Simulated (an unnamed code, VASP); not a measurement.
**One calculation of TlCl, two programs**

```xyz
2
Lattice="3.8388 0.0000 0.0000 0.0000 3.8388 0.0000 0.0000 0.0000 3.8388" Properties=species:S:1:pos:R:3 pbc="T T T"
Tl    0.0000    0.0000    0.0000
Cl    1.9194    1.9194    1.9194
```

Alike in both runs: task single point; functional PBE; k mesh 6 × 6 × 6; non-collinear spin, spin-orbit coupling.

```csv
,VASP,unnamed code
version,VASP 6.6.1,unnamed code
potentials or method,"VASP PAW PBE potentials, release 64 (Tl_d, Cl)","plane waves, PAW"
plane-wave cutoff (eV),500,420
occupations,"gaussian, width 0.01 eV",fixed
valence electrons in the cell,20,20
```

```csv
,VASP,unnamed code,unnamed code less VASP
pressure (GPa),1.0,1.0,+0.03
net moment per atom (μB),0.00,0.00,0.000
```

How long it took:

- unnamed code: 4.4 s of wall time on 2 threads of an Intel Xeon Platinum 8488C (Sapphire Rapids), started by `dft run input.yaml --threads 2 --pin off --max-ram 2211MiB --backend cpu --events-out ev --progress --plain --runs-dir out`.

Each time is that of a single run on a host shared with other jobs, which can slow it. A time includes anything else that the run computed. The unnamed code was a development build.
